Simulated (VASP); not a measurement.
# Pd: single point with PBE

Crystal: Pd.

```xyz
1
Lattice="0.0000 1.9710 1.9710 1.9710 0.0000 1.9710 1.9710 1.9710 0.0000" Properties=species:S:1:pos:R:3 pbc="T T T"
Pd    0.0000    0.0000    0.0000
```

```yaml
Program: VASP 6.6.1
Task: single point
Functional: PBE
Potentials_or_basis: VASP PAW PBE potentials, release 64 (Pd)
Cutoff: 500 eV
k_mesh: 18 × 18 × 18
Occupations: gaussian, width 0.1 eV
Spin: no spin polarisation
```

```
Pressure               : -0.2 GPa
Band gap on the k mesh : zero (bands 5 and 6 overlap by 1.48 eV)
```

Levels at points of the mesh, in eV from the Fermi level:
```tsv
k point	band 2	band 3	band 4	band 5	band 6	band 7	band 8	band 9
(0.00, 0.00, 0.00)	-2.67	-2.67	-2.67	-1.15	-1.15	17.17	21.74	21.74
(0.50, 0.00, 0.00)	-2.71	-2.71	-0.02	-0.02	1.10	7.03	16.52	20.74
(0.50, 0.50, 0.00)	-4.80	-0.05	0.27	0.27	3.36	10.39	13.01	13.01
```

It used 24 s of CPU time on 1 thread of Intel Xeon 8481C (shared host).
